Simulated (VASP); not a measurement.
System: TiO2, a slab with vacuum.

```xyz
3
Lattice="2.9726 0.0000 0.0000 -1.4863 2.5743 0.0000 0.0000 0.0000 28.9589" Properties=species:S:1:pos:R:3 pbc="T T T"
Ti    0.0000    0.0000    9.0000
O     0.0000    1.7162    9.9551
O     1.4863    0.8581    8.0449
```

Base run:

```yaml
Program: VASP 6.6.1
Functional: PBE
Potentials_or_basis: VASP PAW PBE potentials, release 64 (Ti_sv, O)
Cutoff: 520 eV
k_mesh: 9 × 9 × 1
Occupations: gaussian, width 0.01 eV
Spin: no spin polarisation
```

Its results: band gap on the k mesh 2.78 eV (least direct gap 2.92 eV); largest force 0.399 eV/Å.

**Question.** The run is repeated on the same cell with these changes: functional from PBE to r2SCAN; further incar settings from ALGO = Normal; EDIFF = 1e-07; NBANDS = 19 to ALGO = Normal; EDIFF = 1e-06; NBANDS = 19. What comes out?

**Answer.** Band gap on the k mesh 3.21 eV (least direct gap 3.38 eV); largest force 0.095 eV/Å.

Caveats: the PAW data sets were made with another functional, which shifts forces and pressure a little (at least some runs).

A k mesh can miss the band edges.

Wall time of the runs with 3 atoms in the input: PBE single point, 98 s; r2SCAN single point, 5 min. They ran on one MPI rank of Intel Xeon Platinum 8259CL (Skylake/Cascade Lake). Launch command: `mpirun -np 1 vasp_std > vasp.out`. This isn't a like-for-like benchmark. The hosts were shared, so the times are rough.
